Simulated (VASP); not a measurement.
# SrCd3 (Pm-3m) in VASP: a series of runs, part 2 of 2

VASP 6.6.1. Earlier steps stand in the parts before.

## 4. Single point, LDA

This run uses another cell than the first one, of 24.79 Å³/atom.

Contents of INCAR:

```
SYSTEM = SrCd3
PREC = Accurate ; ENCUT = 500
EDIFF = 1E-6 ; ISMEAR = -1
SIGMA = 0.1 ; LREAL = .False.
LASPH = .True. ; NELM = 120
ALGO = Normal ; ISIF = 2
LWAVE = .False. ; LCHARG = .True.
LELF = .True. ; LVHAR = .True.
NBANDS = 31 ; GGA_COMPAT = .False.
```

Contents of KPOINTS:

```
regular mesh
0
Gamma
  6 6 6
  0 0 0
```

Contents of POSCAR:

```
SrCd3
1.0
    4.6285028073      0.0000000000      0.0000000000
    0.0000000000      4.6285028073      0.0000000000
    0.0000000000      0.0000000000      4.6285028073
Sr Cd
1 3
Direct
    0.0000000000      0.0000000000      0.0000000000
    0.0000000000      0.5000000000      0.5000000000
    0.5000000000      0.0000000000      0.5000000000
    0.5000000000      0.5000000000      0.0000000000
```

Potentials or basis: VASP PAW LDA potentials, release 64 (Sr_sv, Cd).

Run with:

```bash
> cat potpaw_LDA.64/Sr_sv/POTCAR potpaw_LDA.64/Cd/POTCAR > POTCAR
> mpirun -np 1 vasp_std > vasp.out
```

OUTCAR:

```text
SYSTEM = SrCd3
   PREC = Accurate
   ENCUT = 500
   EDIFF = 1E-6
   ISMEAR = -1
   LREAL = .False.
   LASPH = .True.
   NELM = 120
   ISIF = 2

 ion  position               nearest neighbor table
   1  0.000  0.000  0.000-   2 3.27   3 3.27   4 3.27   2 3.27   3 3.27   2 3.27   4 3.27   2 3.27
                             3 3.27   4 3.27   3 3.27   4 3.27
   2  0.000  0.500  0.500-   1 3.27   3 3.27   4 3.27   1 3.27   4 3.27   1 3.27   3 3.27   1 3.27
                             3 3.27   4 3.27   4 3.27   3 3.27
   3  0.500  0.000  0.500-   1 3.27   2 3.27   4 3.27   1 3.27   4 3.27   2 3.27   4 3.27   4 3.27
                             1 3.27   2 3.27   1 3.27   2 3.27
   4  0.500  0.500  0.000-   1 3.27   2 3.27   3 3.27   2 3.27   3 3.27   1 3.27   3 3.27   3 3.27
                             1 3.27   2 3.27   2 3.27   1 3.27

  LATTYP: Found a simple cubic cell.
 ALAT       =     4.6285028073

  Lattice vectors:

 A1 = (   4.6285028073,   0.0000000000,   0.0000000000)
 A2 = (   0.0000000000,   4.6285028073,   0.0000000000)
 A3 = (   0.0000000000,   0.0000000000,   4.6285028073)

Analysis of symmetry for initial positions (statically):
=====================================================================
 Subroutine PRICEL returns:
 Original cell was already a primitive cell.

 Routine SETGRP: Setting up the symmetry group for a
 simple cubic supercell.

 Subroutine GETGRP returns: Found 48 space group operations
 (whereof 48 operations were pure point group operations)
 out of a pool of 48 trial point group operations.

The static configuration has the point symmetry O_h .

Analysis of symmetry for dynamics (positions and initial velocities):
=====================================================================
 Subroutine PRICEL returns:
 Original cell was already a primitive cell.

 Routine SETGRP: Setting up the symmetry group for a
 simple cubic supercell.

 Subroutine GETGRP returns: Found 48 space group operations
 (whereof 48 operations were pure point group operations)
 out of a pool of 48 trial point group operations.

The dynamic configuration has the point symmetry O_h .

 Subroutine INISYM returns: Found 48 space group operations
 (whereof 48 operations are pure point group operations),
 and found     1 'primitive' translations

----------------------------------------------------------------------------------------

                                     Primitive cell

  volume of cell :      99.1566

  direct lattice vectors                    reciprocal lattice vectors
     4.628502807  0.000000000  0.000000000     0.216052586  0.000000000  0.000000000
     0.000000000  4.628502807  0.000000000     0.000000000  0.216052586  0.000000000
     0.000000000  0.000000000  4.628502807     0.000000000  0.000000000  0.216052586

  length of vectors
     4.628502807  4.628502807  4.628502807     0.216052586  0.216052586  0.216052586

  position of ions in fractional coordinates (direct lattice)
     0.000000000  0.000000000  0.000000000
     0.000000000  0.500000000  0.500000000
     0.500000000  0.000000000  0.500000000
     0.500000000  0.500000000  0.000000000

  ion indices of the primitive-cell ions
   primitive index   ion index
[... 25 lines left out ...]

 Subroutine IBZKPT returns following result:
 ===========================================

 Found     20 irreducible k-points:

 Following reciprocal coordinates:
            Coordinates               Weight
  0.000000  0.000000  0.000000      1.000000
  0.166667  0.000000  0.000000      6.000000
  0.333333  0.000000  0.000000      6.000000
  0.500000  0.000000  0.000000      3.000000
  0.166667  0.166667  0.000000     12.000000
  0.333333  0.166667  0.000000     24.000000
[... 12 lines left out ...]
  0.500000  0.500000  0.333333      6.000000
  0.500000  0.500000  0.500000      1.000000
   k-points           NKPTS =     20   k-points in BZ     NKDIM =     20   number of bands    NBANDS=     31
   number of dos      NEDOS =    301   number of ions     NIONS =      4
   total plane-waves  NPLWV =  46656
   dimension x,y,z NGX =    36 NGY =   36 NGZ =   36
   dimension x,y,z NGXF=    72 NGYF=   72 NGZF=   72
   ions per type =               1   3
   NGX,Y,Z   is equivalent  to a cutoff of  12.93, 12.93, 12.93 a.u.
   NGXF,Y,Z  is equivalent  to a cutoff of  25.86, 25.86, 25.86 a.u.
 SYSTEM =  SrCd3
   PREC   = accura    normal or accurate (medium, high low for compatibility)
   ISTART =      0    job   : 0-new  1-cont  2-samecut
   ICHARG =      2    charge: 1-file 2-atom 10-const
   ISPIN  =      1    spin polarized calculation?
   LNONCOLLINEAR =      F non collinear calculations
   LSORBIT =      F    spin-orbit coupling
   LASPH  =      T    aspherical Exc in radial PAW
   ENCUT  =  500.0 eV  36.75 Ry    6.06 a.u.   8.44  8.44  8.44*2*pi/ulx,y,z
   NELM   =    120;   NELMIN=  2; NELMDL= -5     # of ELM steps
   EDIFF  = 0.1E-05   stopping-criterion for ELM
   LREAL  =      F    real-space projection
   EDIFFG = 0.1E-04   stopping-criterion for IOM
   NSW    =      0    number of steps for IOM
   IBRION =     -1    ionic relax: 0-MD 1-quasi-New 2-CG
   NFREE  =      0    steps in history (QN), initial steepest desc. (CG)
   ISIF   =      2    stress and relaxation
   ISYM   =      2    0-nonsym 1-usesym 2-fastsym
   POTIM  = 0.5000    time-step for ionic-motion
   TEBEG  =    0.0;   TEEND  =   0.0 temperature during run
   PSTRESS=    0.0 pullay stress
   NELECT =      46.0000    total number of electrons
   NUPDOWN=      -1.0000    fix difference up-down
   EMIN   =  10.00;   EMAX   =-10.00  energy-range for DOS
   EFERMI =   0.00;   METHOD = LEGACY
   ISMEAR =    -1;   SIGMA  =   0.10  broadening in eV -4-tet -1-fermi 0-gaus
   EFERMI_NEDOS =   21; number of points for ismear=-14 and -15
   IALGO  =     38    algorithm
   IMIX   =      4    mixing-type and parameters
     AMIX     =   0.40;   BMIX     =  1.00
     AMIX_MAG =   1.60;   BMIX_MAG =  1.00
  volume/ion in A,a.u.               =      24.79       167.29
  Fermi-wavevector in a.u.,A,eV,Ry     =   1.267322  2.394891 21.852379  1.606105
  Thomas-Fermi vector in A             =   2.400476
   LORBIT       =      0    0 simple, 1 ext, 2 COOP (PROOUT), +10 PAW based schemes
   GGA     = CA    functional components
   LHFCALC =     F    Hartree Fock is set to
   AEXX    =    0.0000 exact exchange contribution
   IVDW    =     0    specifies the selected vdW correction
   LEPSILON=     F    determine dielectric tensor
   LRPA    =     F    only Hartree local field effects (RPA)
 non-spin polarized calculation
  energy-cutoff  :      500.00
  volume of cell :       99.16
 maximum number of plane-waves:      2536
 NGX is ok and might be reduce to    36

 number of electron      45.9999973 magnetization

 Free energy of the ion-electron system (eV)
  ---------------------------------------------------
  ext. energy  EPLUGINS =         0.00000000
  ---------------------------------------------------
  free energy    TOTEN  =        -7.22342735 eV

  energy without entropy =       -7.15256684  energy(sigma->0) =       -7.18799709

 E-fermi :   2.5725     XC(G=0): -10.6240

 val. band max:        2.5535475573   @ k =   0.3333   0.0000   0.0000
 cond. band min:       2.6331753435   @ k =   0.3333   0.3333   0.3333
 fundamental gap:      0.0796277862
 Fermi energy:         2.5725331111

 k-point     1 :       0.0000    0.0000    0.0000
  band No.  band energies     occupation
      1     -32.4945      2.00000
      2     -14.7036      2.00000
      3     -14.7036      2.00000
      4     -14.7036      2.00000
      5      -6.5959      2.00000
      6      -6.5959      2.00000
[... 669 lines left out ...]
     30       9.4863      0.00000
     31       9.4863      0.00000

------------------------ aborting loop because EDIFF is reached ----------------------------------------

  FORCE on cell =-STRESS in cart. coord.  units (eV):
  Direction    XX          YY          ZZ          XY          YZ          ZX
  --------------------------------------------------------------------------------------
  -------------------------------------------------------------------------------------
  Total        0.4751754      0.4751754      0.4751754      0.0000000      0.0000000     -0.0000000
  in kB        7.6779090      7.6779090      7.6779090      0.0000000      0.0000000     -0.0000000
  external PRESSURE =       7.6779090 kB  Pullay stress =       0.0000000 kB

 VOLUME and BASIS-vectors are now :
 -----------------------------------------------------------------------------
  energy-cutoff  :      500.00
  volume of cell :       99.16
      direct lattice vectors                 reciprocal lattice vectors
     4.628502807  0.000000000  0.000000000     0.216052586  0.000000000  0.000000000
     0.000000000  4.628502807  0.000000000     0.000000000  0.216052586  0.000000000
     0.000000000  0.000000000  4.628502807     0.000000000  0.000000000  0.216052586

 POSITION                                       TOTAL-FORCE (eV/Angst)
 -----------------------------------------------------------------------------------
      0.00000      0.00000      0.00000         0.000000      0.000000      0.000000
      0.00000      2.31425      2.31425         0.000000      0.000000      0.000000
      2.31425      0.00000      2.31425         0.000000      0.000000      0.000000
      2.31425      2.31425      0.00000         0.000000      0.000000      0.000000
 -----------------------------------------------------------------------------------
    total drift:                                0.000000      0.000000      0.000000

  FREE ENERGIE OF THE ION-ELECTRON SYSTEM (eV)
  ---------------------------------------------------
  free  energy   TOTEN  =        -7.2234273453 eV

  energy  without entropy=       -7.1525668360  energy(sigma->0) =       -7.18799709
```

Run time: 46 s. Hardware: 1 thread of Intel Xeon 8481C, shared host; peak memory 0.2 GiB.

What came out:

```yaml
Free_energy: -7.2234 eV
Pressure: 0.8 GPa
Band_gap_on_the_k_mesh: zero (bands 23 and 24 overlap by 1.12 eV)
```

## 5. Single point, LDA

This run uses another cell than the first one, of 65.76 Å³/atom.

Contents of INCAR:

```
SYSTEM = SrCd3
PREC     = Accurate       ! precision mode
ENCUT    = 500            ! plane-wave cutoff, eV
EDIFF    = 1E-6           ! SCF threshold, eV
ISMEAR   = -1             ! smearing method
SIGMA    = 0.1            ! smearing width, eV
LREAL    = .FALSE.        ! projectors in reciprocal space
LASPH    = .TRUE.         ! aspherical terms in the spheres
NELM     = 120            ! most SCF steps
ALGO     = Normal         ! electronic algorithm
ISIF     = 2              ! what is computed and relaxed
LWAVE    = .FALSE.        ! write WAVECAR
LCHARG   = .TRUE.         ! write CHGCAR
LELF     = .TRUE.         ! ELF
LVHAR    = .TRUE.       
NBANDS   = 31             ! bands
GGA_COMPAT= .FALSE.
```

Contents of KPOINTS:

```
regular mesh
0
G
  4 4 4
  0 0 0
```

Contents of POSCAR:

```
SrCd3
1.0
    6.4073375594      0.0000000000      0.0000000000
    0.0000000000      6.4073375594      0.0000000000
    0.0000000000      0.0000000000      6.4073375594
Sr Cd
1 3
Direct
    0.0000000000      0.0000000000      0.0000000000
    0.5000000000      0.0000000000      0.0000000000
    0.0000000000      0.0000000000      0.5000000000
    0.0000000000      0.5000000000      0.0000000000
```

Potentials or basis: VASP PAW LDA potentials, release 64 (Sr_sv, Cd).

Run with:

```bash
> cat potpaw_LDA.64/Sr_sv/POTCAR potpaw_LDA.64/Cd/POTCAR > POTCAR
> mpirun -np 1 vasp_std > vasp.out
```

OUTCAR:

```text
SYSTEM = SrCd3
   PREC = Accurate
   ENCUT = 500
   EDIFF = 1E-6
   ISMEAR = -1
   LREAL = .FALSE.
   LASPH = .TRUE.
   NELM = 120
   ISIF = 2

 ion  position               nearest neighbor table
   1  0.000  0.000  0.000-   2 3.20   3 3.20   4 3.20   3 3.20   4 3.20   2 3.20
   2  0.500  0.000  0.000-   1 3.20   1 3.20
   3  0.000  0.000  0.500-   1 3.20   1 3.20
   4  0.000  0.500  0.000-   1 3.20   1 3.20

  LATTYP: Found a simple cubic cell.
 ALAT       =     6.4073375594

  Lattice vectors:

 A1 = (   6.4073375594,   0.0000000000,   0.0000000000)
 A2 = (   0.0000000000,   6.4073375594,   0.0000000000)
 A3 = (   0.0000000000,   0.0000000000,   6.4073375594)

Analysis of symmetry for initial positions (statically):
=====================================================================
 Subroutine PRICEL returns:
 Original cell was already a primitive cell.

 Routine SETGRP: Setting up the symmetry group for a
 simple cubic supercell.

 Subroutine GETGRP returns: Found 48 space group operations
 (whereof 48 operations were pure point group operations)
 out of a pool of 48 trial point group operations.

The static configuration has the point symmetry O_h .

Analysis of symmetry for dynamics (positions and initial velocities):
=====================================================================
 Subroutine PRICEL returns:
 Original cell was already a primitive cell.

 Routine SETGRP: Setting up the symmetry group for a
 simple cubic supercell.

 Subroutine GETGRP returns: Found 48 space group operations
 (whereof 48 operations were pure point group operations)
 out of a pool of 48 trial point group operations.

The dynamic configuration has the point symmetry O_h .

 Subroutine INISYM returns: Found 48 space group operations
 (whereof 48 operations are pure point group operations),
[... 99 lines left out ...]
   EFERMI =   0.00;   METHOD = LEGACY
   ISMEAR =    -1;   SIGMA  =   0.10  broadening in eV -4-tet -1-fermi 0-gaus
   EFERMI_NEDOS =   21; number of points for ismear=-14 and -15
   IALGO  =     38    algorithm
   IMIX   =      4    mixing-type and parameters
     AMIX     =   0.40;   BMIX     =  1.00
     AMIX_MAG =   1.60;   BMIX_MAG =  1.00
  volume/ion in A,a.u.               =      65.76       443.78
  Fermi-wavevector in a.u.,A,eV,Ry     =   0.915482  1.730010 11.403143  0.838107
  Thomas-Fermi vector in A             =   2.040229
   LORBIT       =      0    0 simple, 1 ext, 2 COOP (PROOUT), +10 PAW based schemes
   GGA     = CA    functional components
   LHFCALC =     F    Hartree Fock is set to
   AEXX    =    0.0000 exact exchange contribution
   IVDW    =     0    specifies the selected vdW correction
   LEPSILON=     F    determine dielectric tensor
   LRPA    =     F    only Hartree local field effects (RPA)
 non-spin polarized calculation
  energy-cutoff  :      500.00
  volume of cell :      263.05
 maximum number of plane-waves:      6704
 NGX is ok and might be reduce to    48

 number of electron      45.9999993 magnetization

 Free energy of the ion-electron system (eV)
  ---------------------------------------------------
  ext. energy  EPLUGINS =         0.00000000
  ---------------------------------------------------
  free energy    TOTEN  =        -2.95493678 eV

  energy without entropy =       -2.83199194  energy(sigma->0) =       -2.89346436

 E-fermi :  -1.0018     XC(G=0):  -6.2234

 val. band max:       -1.0952633424   @ k =   0.2500   0.2500   0.0000
 cond. band min:      -0.8337851525   @ k =   0.5000   0.2500   0.0000
 fundamental gap:      0.2614781899
 Fermi energy:        -1.0018281134

 k-point     1 :       0.0000    0.0000    0.0000
  band No.  band energies     occupation
      1     -37.2159      2.00000
      2     -19.3694      2.00000
      3     -19.3694      2.00000
      4     -19.3694      2.00000
      5     -10.0070      2.00000
      6      -9.9783      2.00000
[... 329 lines left out ...]
     30       3.1609      0.00000
     31       3.1609      0.00000

------------------------ aborting loop because EDIFF is reached ----------------------------------------

  FORCE on cell =-STRESS in cart. coord.  units (eV):
  Direction    XX          YY          ZZ          XY          YZ          ZX
  --------------------------------------------------------------------------------------
  -------------------------------------------------------------------------------------
  Total        0.2231183      0.2231183      0.2231183      0.0000000     -0.0000000      0.0000000
  in kB        1.3589796      1.3589796      1.3589796      0.0000000     -0.0000000      0.0000000
  external PRESSURE =       1.3589796 kB  Pullay stress =       0.0000000 kB

 VOLUME and BASIS-vectors are now :
 -----------------------------------------------------------------------------
  energy-cutoff  :      500.00
  volume of cell :      263.05
      direct lattice vectors                 reciprocal lattice vectors
     6.407337559  0.000000000  0.000000000     0.156071066  0.000000000  0.000000000
     0.000000000  6.407337559  0.000000000     0.000000000  0.156071066  0.000000000
     0.000000000  0.000000000  6.407337559     0.000000000  0.000000000  0.156071066

 POSITION                                       TOTAL-FORCE (eV/Angst)
 -----------------------------------------------------------------------------------
      0.00000      0.00000      0.00000         0.000000      0.000000      0.000000
      3.20367      0.00000      0.00000         0.000000      0.000000      0.000000
      0.00000      0.00000      3.20367         0.000000      0.000000      0.000000
      0.00000      3.20367      0.00000         0.000000      0.000000      0.000000
 -----------------------------------------------------------------------------------
    total drift:                                0.000000      0.000000      0.000000

  FREE ENERGIE OF THE ION-ELECTRON SYSTEM (eV)
  ---------------------------------------------------
  free  energy   TOTEN  =        -2.9549367762 eV

  energy  without entropy=       -2.8319919399  energy(sigma->0) =       -2.89346436
```

OSZICAR:

```text
N       E                     dE             d eps       ncg     rms          rms(c)
DAV:   1     0.312907748730E+03    0.31291E+03   -0.19762E+04   620   0.121E+03
DAV:   2     0.143084560929E+02   -0.29860E+03   -0.28813E+03   711   0.319E+02
DAV:   3    -0.225189236956E+01   -0.16560E+02   -0.16440E+02   844   0.741E+01
DAV:   4    -0.312594036586E+01   -0.87405E+00   -0.86550E+00   932   0.933E+00
DAV:   5    -0.313447341270E+01   -0.85330E-02   -0.85321E-02   825   0.103E+00    0.178E+01
DAV:   6    -0.298196935626E+01    0.15250E+00   -0.35325E-01   768   0.357E+00    0.870E+00
DAV:   7    -0.295459745213E+01    0.27372E-01   -0.13526E-01   767   0.138E+00    0.935E-01
DAV:   8    -0.295509386344E+01   -0.49641E-03   -0.15038E-02   794   0.691E-01    0.339E-01
DAV:   9    -0.295491063080E+01    0.18323E-03   -0.19050E-03   810   0.184E-01    0.100E-01
DAV:  10    -0.295493208234E+01   -0.21452E-04   -0.17460E-04   758   0.541E-02    0.356E-02
DAV:  11    -0.295493628336E+01   -0.42010E-05   -0.17428E-05   789   0.137E-02    0.265E-02
DAV:  12    -0.295493677622E+01   -0.49286E-06   -0.35902E-06   740   0.771E-03
   1 F= -.29549368E+01 E0= -.28934644E+01  d E =-.122945E+00
```

It took 46 s on 1 thread of Intel Xeon 8481C, shared host; peak memory 0.29 GiB.

What came out:

```
Free energy            : -2.9549 eV
Pressure               : 0.1 GPa
Band gap on the k mesh : zero (bands 23 and 24 overlap by 0.65 eV)
```

Levels at points of the mesh, in eV from the Fermi level:
```
           k point  band 19  band 20  band 21  band 22  band 23  band 24  band 25  band 26  band 27  band 28
(0.00, 0.00, 0.00)    -8.73    -4.61    -2.74    -2.74     0.36     0.36     0.36     2.47     2.47     2.47
(0.50, 0.00, 0.00)    -8.75    -4.17    -3.19    -2.70     0.26     0.85     0.85     1.03     1.03     1.67
(0.50, 0.50, 0.00)    -8.75    -3.61    -3.05    -3.05    -0.42    -0.29     0.88     1.11     1.11     1.54
(0.50, 0.50, 0.50)    -8.75    -2.92    -2.92    -2.92    -1.53    -0.17    -0.17    -0.17     0.90     0.90
```

## 6. The runs side by side

```csv
task,cell,k mesh,gap on the mesh (eV),pressure (GPa)
single point,"a = 6.450 Å, 4 atoms, atomic positions A",4 × 4 × 4,none,0.0
relaxation of cell and atoms,"relaxed from a = 4.690 Å, 4 atoms, atomic positions B",5 × 5 × 5,none,0.0
single point,"a = 4.629 Å, 4 atoms, atomic positions B",6 × 6 × 6,none,0.8
single point,"a = 6.407 Å, 4 atoms, atomic positions A",4 × 4 × 4,none,0.1
```

Alike in all rows: level LDA; potentials or basis VASP PAW LDA potentials, release 64 (Sr_sv, Cd); no spin polarisation; cutoff (eV) 500; smearing fermi-dirac 0.1 eV.

Absolute energies hang on the potentials; compare differences alone.

The gap in the log of VASP goes by the Fermi energy; the results here count the filled bands.